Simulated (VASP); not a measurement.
MoS2, 3 atoms in the cell. The cell holds a slab with vacuum, 3 atoms: a = 3.125 Å, b = 3.125 Å, c = 33.083 Å, α = 90.00°, β = 90.00°, γ = 120.00°. 

- Program: VASP 6.6.1
- Task: single point
- Functional: PBEsol
- Dispersion: D4
- Potentials or basis: VASP PAW PBE potentials, release 64 (S, Mo_sv)
- Cutoff: 400 eV
- k mesh: 12 × 12 × 1
- Occupations: gaussian, width 0.04 eV
- Spin: no spin polarisation
- Dipole correction: yes
- Further INCAR settings: ALGO = Normal; EDIFF = 1e-06; NBANDS = 20; NELMDL = -8

Potentials or basis: VASP PAW PBE potentials, release 64 (S, Mo_sv).

Run with:

```bash
$ cat potpaw_PBE.64/S/POTCAR potpaw_PBE.64/Mo_sv/POTCAR > POTCAR
$ mpirun -np 1 vasp_std > vasp.out
```

Hardware: 1 thread of Intel(R) Xeon(R) Processor (Emerald Rapids) (shared host).

Task: Estimate the wall time of this run.

Result: It took 3.5 min on 1 thread of Intel(R) Xeon(R) Processor (Emerald Rapids), on a shared host, peak memory 0.3 GiB. Counts: scf iterations 27, k points 19.
